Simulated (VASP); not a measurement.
Here is a VASP 6.6.1 calculation.

File INCAR:

```
SYSTEM = Al3Ru4
PREC = Accurate
ENCUT = 500
EDIFF = 1E-6
ISMEAR = 0
SIGMA = 0.2
LREAL = .FALSE.
LASPH = .TRUE.
NELM = 120
ALGO = Normal
ISIF = 2
LWAVE = .FALSE.
LCHARG = .FALSE.
GGA = PE
NBANDS = 42
GGA_COMPAT = .FALSE.
```

The input KPOINTS:

```
regular mesh
0
G
  6 6 2
  0 0 0
```

Contents of POSCAR:

```
Al3Ru4
1.0
    2.8304041039      0.0000000000      0.0000000000
   -1.4152020519      2.4512018569      0.0000000000
    0.0000000000      0.0000000000     14.1950933485
Al Ru
3 4
Direct
    0.0000000000      0.0000000000      0.2170646785
    0.0000000000      0.0000000000      0.7829353215
    0.0000000000      0.0000000000      0.5000000000
    0.3333333333      0.6666666667      0.3575081564
    0.6666666667      0.3333333333      0.6424918436
    0.6666666667      0.3333333333      0.9270543971
    0.3333333333      0.6666666667      0.0729456029
```

Potentials or basis: VASP PAW PBE potentials, release 64 (Al, Ru_pv).

The run is started by

```bash
$ cat potpaw_PBE.64/Al/POTCAR potpaw_PBE.64/Ru_pv/POTCAR > POTCAR
$ mpirun -np 1 vasp_std > vasp.out
```

(1) Estimate the largest force.

(2) Predict the pressure.

(3) What does it give for the band gap on the k mesh?

## Answers

(1) 0.017 eV/Å.

(2) -0.2 GPa.

(3) zero (an odd number of electrons rules out a gap without spin polarisation).

Caveat: the k points lie up to 0.43 Å⁻¹ apart, too coarse for converged energies and pressures of a metal.

The PBE single point behind this (7 atoms in its input) took 67 s of wall time on one MPI rank of Intel Xeon 8481C. The host was shared with other jobs, which can slow a run.
